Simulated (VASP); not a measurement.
# Se (P1) in VASP: electric field gradients with LDA

Aim: the electric field gradients of Se with LDA.

Everything below comes from runs of VASP 6.6.1. Logs are shortened: lines on timing, memory, paths and dates and some standing lists are left out, and cuts for length are marked.

**1. The cell of the first run**

The typed cell holds 3 atoms: a = 4.356 Å, b = 4.299 Å, c = 4.951 Å, α = 89.36°, β = 88.27°, γ = 118.70°.

**2. Electric field gradients, LDA (equal xy, yz and zx shear strains of +3 %)**

INCAR

```
PREC = Accurate ; ENCUT = 520
EDIFF = 1E-8 ; ISMEAR = -1
SIGMA = 0.03 ; LREAL = F
LASPH = T ; NELM = 80
ALGO = Normal ; ISIF = 2
LWAVE = F ; LCHARG = F
GGA = CA ; LEFG = T
NBANDS = 16
```

KPOINTS

```
Automatic mesh
0
Gamma
  8 8 6
```

POSCAR

```
Se
1.0
    4.3551696776      0.0653275452      0.0653275452
   -2.1210095251      3.7390238060      0.0239115411
    0.0742417500      0.0742417500      4.9494500000
Se
3
Direct
    0.2170000000      0.0000000000      0.1666666667
    0.0000000000      0.2170000000      0.8333333333
    0.7830000000      0.7830000000      0.5000000000
```

Potentials or basis: VASP PAW LDA potentials, release 64 (Se).

Command:

```console
$ cat potpaw_LDA.64/Se/POTCAR > POTCAR
$ mpirun -np 1 vasp_std > vasp.out
```

OUTCAR:

```text
PREC = Accurate
   ENCUT = 520
   EDIFF = 1E-8
   ISMEAR = -1
   LREAL = F
   LASPH = T
   NELM = 80
   ISIF = 2
   GGA = CA

 ion  position               nearest neighbor table
   1  0.217  0.000  0.167-   3 2.29   2 2.32
   2  0.000  0.217  0.833-   1 2.32   3 2.36
   3  0.783  0.783  0.500-   1 2.29   2 2.36

  LATTYP: Found a triclinic cell.
 ALAT       =     4.4127683380
 B/A-ratio  =     2.0249125302
 C/A-ratio  =     0.9741696453
 COS(alpha) =     0.0067170462
 COS(beta)  =     0.5001712246
 COS(gamma) =     0.7244971000

  Lattice vectors:

 A1 = (   2.2341601525,   3.8043513512,   0.0892390863)
 A2 = (   6.5150880801,   3.7954371464,  -4.7948833685)
 A3 = (  -2.1210095251,   3.7390238060,   0.0239115411)

Analysis of symmetry for initial positions (statically):
=====================================================================
 Subroutine PRICEL returns:
 Original cell was already a primitive cell.

 Routine SETGRP: Setting up the symmetry group for a
 triclinic supercell.

 Subroutine GETGRP returns: Found  1 space group operations
 (whereof  1 operations were pure point group operations)
 out of a pool of  2 trial point group operations.

The static configuration has the point symmetry C_1 .

Analysis of symmetry for dynamics (positions and initial velocities):
=====================================================================
 Subroutine PRICEL returns:
 Original cell was already a primitive cell.

 Routine SETGRP: Setting up the symmetry group for a
 triclinic supercell.

 Subroutine GETGRP returns: Found  1 space group operations
 (whereof  1 operations were pure point group operations)
 out of a pool of  2 trial point group operations.

The dynamic configuration has the point symmetry C_1 .

 Subroutine INISYM returns: Found  1 space group operations
 (whereof  1 operations are pure point group operations),
 and found     1 'primitive' translations

----------------------------------------------------------------------------------------

                                     Primitive cell

  volume of cell :      81.2470

  direct lattice vectors                    reciprocal lattice vectors
[... 124 lines left out ...]
   NGX = 17   NGY = 15   NGZ = 19

 number of electron      17.9999998 magnetization

 Free energy of the ion-electron system (eV)
  ---------------------------------------------------
  ext. energy  EPLUGINS =         0.00000000
  ---------------------------------------------------
  free energy    TOTEN  =       -12.24064965 eV

  energy without entropy =      -12.24064965  energy(sigma->0) =      -12.24064965

 E-fermi :   3.2550     XC(G=0):  -9.1820

 val. band max:        2.8133392382   @ k =   0.5000   0.0000   0.5000
 cond. band min:       3.7359128233   @ k =   0.3750   0.2500   0.5000
 fundamental gap:      0.9225735851
 Fermi energy:         3.2549537269

 k-point     1 :       0.0000    0.0000    0.0000
  band No.  band energies     occupation
      1     -13.4356      2.00000
      2      -9.1905      2.00000
      3      -9.0394      2.00000
      4      -1.3007      2.00000
      5      -1.2959      2.00000
      6      -1.0039      2.00000
[... 433 lines left out ...]
      3      -9.1500      2.00000
      4      -2.5316      2.00000
      5      -2.3998      2.00000
      6      -0.3232      2.00000
[... 8 lines left out ...]
     15      10.8329      0.00000
     16      12.2848      0.00000

 [... further k-points ...]
[... 5 lines left out ...]
  --------------------------------------------------------------------------------------
  -------------------------------------------------------------------------------------
  Total        0.8181838      0.1466660      1.6635690      0.1701569     -0.7835800     -0.4976031
  in kB       16.1344448      2.8922287     32.8052967      3.3554657    -15.4520652     -9.8126485
  external PRESSURE =      17.2773234 kB  Pullay stress =       0.0000000 kB

 VOLUME and BASIS-vectors are now :
 -----------------------------------------------------------------------------
  energy-cutoff  :      520.00
  volume of cell :       81.25
      direct lattice vectors                 reciprocal lattice vectors
     4.355169678  0.065327545  0.065327545     0.227754041  0.129230664 -0.005354771
    -2.121009525  3.739023806  0.023911541    -0.003919964  0.265250906 -0.003919964
     0.074241750  0.074241750  4.949450000    -0.002987176 -0.002987176  0.202132266

 POSITION                                       TOTAL-FORCE (eV/Angst)
 -----------------------------------------------------------------------------------
      0.95745      0.02655      0.83908         1.157916      0.066505     -0.280761
     -0.39839      0.87324      4.12973        -0.520372      0.686467     -0.224193
      1.78647      3.01593      2.54460        -0.637544     -0.752973      0.504954
 -----------------------------------------------------------------------------------
    total drift:                                0.000043      0.000039      0.000018

  FREE ENERGIE OF THE ION-ELECTRON SYSTEM (eV)
  ---------------------------------------------------
  free  energy   TOTEN  =       -12.2406496536 eV

  energy  without entropy=      -12.2406496510  energy(sigma->0) =      -12.24064965

 Electric field gradients (V/A^2)
---------------------------------------------------------------------
 ion       V_xx      V_yy      V_zz      V_xy      V_xz      V_yz
---------------------------------------------------------------------
   1     138.697  -337.316   198.619    16.150    10.005  -293.955
   2    -220.801    45.201   175.599  -209.049   289.055   172.628
   3    -216.340    20.041   196.299   216.182  -255.946   166.128
---------------------------------------------------------------------

 Electric field gradients after diagonalization (V/A^2)
 (convention: |V_zz| > |V_xx| > |V_yy|)
----------------------------------------------------------------------
 ion       V_xx      V_yy      V_zz     asymmetry (V_yy - V_xx)/ V_zz
----------------------------------------------------------------------
   1     328.452   139.244  -467.696       0.405
   2     343.193   159.363  -502.556       0.366
   3     334.094   147.590  -481.684       0.387
----------------------------------------------------------------------

           NMR quadrupolar parameters

 Cq : quadrupolar parameter    Cq=e*Q*V_zz/h
 eta: asymmetry parameters     (V_yy - V_xx)/ V_zz
 Q  : nuclear electric quadrupole moment in mb (millibarn)
----------------------------------------------------------------------
 ion       Cq(MHz)       eta       Q (mb)
----------------------------------------------------------------------
   1      -1.131       0.405       1.000
   2      -1.215       0.366       1.000
   3      -1.165       0.387       1.000
----------------------------------------------------------------------
```

OSZICAR:

```text
N       E                     dE             d eps       ncg     rms          rms(c)
DAV:   1     0.805307037639E+02    0.80531E+02   -0.72595E+03  6272   0.936E+02
DAV:   2    -0.701615815133E+01   -0.87547E+02   -0.83226E+02  8504   0.154E+02
DAV:   3    -0.123329179743E+02   -0.53168E+01   -0.52998E+01  7680   0.434E+01
DAV:   4    -0.123722366669E+02   -0.39319E-01   -0.39312E-01  8248   0.440E+00
DAV:   5    -0.123725202688E+02   -0.28360E-03   -0.28360E-03  7936   0.364E-01    0.790E+00
DAV:   6    -0.122779775545E+02    0.94543E-01   -0.43278E-02  7520   0.120E+00    0.485E+00
DAV:   7    -0.122417033405E+02    0.36274E-01   -0.82427E-02  7352   0.161E+00    0.212E-01
DAV:   8    -0.122406231737E+02    0.10802E-02   -0.90828E-03  6920   0.580E-01    0.105E-01
DAV:   9    -0.122406476376E+02   -0.24464E-04   -0.31004E-04  8728   0.106E-01    0.322E-02
DAV:  10    -0.122406493213E+02   -0.16837E-05   -0.16281E-05  7584   0.251E-02    0.639E-03
DAV:  11    -0.122406498095E+02   -0.48813E-06   -0.27364E-06  8504   0.930E-03    0.283E-03
DAV:  12    -0.122406496464E+02    0.16310E-06   -0.56248E-07  7472   0.456E-03    0.685E-04
DAV:  13    -0.122406496536E+02   -0.72155E-08   -0.72055E-08  8600   0.141E-03
   1 F= -.12240650E+02 E0= -.12240650E+02  d E =-.261134E-08
```

stdout:

```text
POSCAR found type information on POSCAR Se
 POSCAR found :  1 types and       3 ions
 scaLAPACK will be used
 LDA part: xc-table for (Slater(with rela. corr.)+CA(PZ))
 , standard interpolation
 POSCAR, INCAR and KPOINTS ok, starting setup
 FFT: planning ... GRIDC
 FFT: planning ... GRID_SOFT
 FFT: planning ... GRID
 WAVECAR not read
 entering main loop
ion   1
     0.0000499    -0.2191032     4.1699734    -2.4020122    -0.2148230    -3.5328358
     0.0000687    -0.2191032     4.1699734    -2.4020122    -0.2148230    -3.5328358
     0.0000946    -0.2191032     4.1699734    -2.4020122    -0.2148230    -3.5328358
     0.0001302    -0.2191032     4.1699733    -2.4020122    -0.2148230    -3.5328357

     0.0000499   -14.7118905   268.5497949  -157.1416817    -9.3067021  -217.6856662
     0.0000687   -14.7115311   268.5432605  -157.1378704    -9.3064887  -217.6803855
     0.0000946   -14.7109484   268.5326689  -157.1316933    -9.3061430  -217.6718259
     0.0001302   -14.7100084   268.5155863  -157.1217320    -9.3055856  -217.6580201
[... 12 lines left out ...]
ion   3
     0.0000499    -3.1999304    -2.5172588    -2.3939924     3.6016927     1.8208671
     0.0000687    -3.1999304    -2.5172588    -2.3939923     3.6016927     1.8208671
     0.0000946    -3.1999304    -2.5172588    -2.3939923     3.6016927     1.8208671
     0.0001302    -3.1999304    -2.5172587    -2.3939923     3.6016926     1.8208671

     0.0000499  -197.7034342  -152.1307497  -155.3516566   233.7639306   108.2589760
     0.0000687  -197.6986441  -152.1270785  -155.3478946   233.7582452   108.2563633
     0.0000946  -197.6908797  -152.1211281  -155.3417976   233.7490299   108.2521286
     0.0001302  -197.6783569  -152.1115316  -155.3319656   233.7341677   108.2452989
```

Wall time 2.4 min (1 thread of Intel Xeon Platinum 8259CL at 2.50GHz (Skylake/Cascade Lake), shared host); peak memory 0.3 GiB.

What came out:

- Free energy: -12.2406 eV
- Pressure: 1.7 GPa
- Largest force: 1.193 eV/Å
- Band gap on the k mesh: 0.92 eV (least direct gap 1.06 eV)
- Largest electric field gradient by atom: Se -467.7, -502.6, -481.7 V/Å²

Forces in eV/Å, atoms in the order of the input:
```
Se   1.158  0.067 -0.281
Se  -0.520  0.686 -0.224
Se  -0.638 -0.753  0.505
```

Levels at points of the mesh, in eV from the valence-band top:
```csv
k point,band 6,band 7,band 8,band 9,band 10,band 11,band 12,band 13
"(0.00, 0.00, 0.00)",-3.82,-2.27,-2.22,-0.46,1.68,2.09,2.35,5.65
"(0.50, 0.00, 0.00)",-3.49,-2.96,-2.01,-1.04,1.91,2.48,4.34,5.14
"(0.00, 0.50, 0.00)",-3.54,-3.14,-2.05,-1.12,1.92,2.51,4.02,5.19
"(0.50, 0.50, 0.00)",-3.60,-3.07,-2.05,-1.16,1.77,2.50,4.23,5.13
"(0.00, 0.00, 0.50)",-3.53,-1.78,-1.52,-1.26,1.05,1.26,1.31,5.95
"(0.50, 0.00, 0.50)",-4.36,-1.89,-1.53,0.00,1.42,2.65,3.09,5.93
"(0.00, 0.50, 0.50)",-4.48,-2.00,-1.47,-0.11,1.33,2.69,3.01,6.06
"(0.50, 0.50, 0.50)",-4.51,-2.01,-1.52,-0.09,1.39,2.65,3.12,5.98
```

Electric field gradients, principal values (V/Å²):
```
atom    least   middle  greatest (by size)
1 Se  139.244  328.452            -467.696
2 Se  159.363  343.193            -502.556
3 Se  147.590  334.094            -481.684
```

Caveat: the cell differs from its parent crystal (equal xy, yz and zx shear strains of +3 %); without QUAD_EFG the Cq values of the log hold for a quadrupole moment of 1 mb, not for the nuclei; forces of over 1 eV/Å act on the atoms, so gaps and moduli don't describe the material at rest.
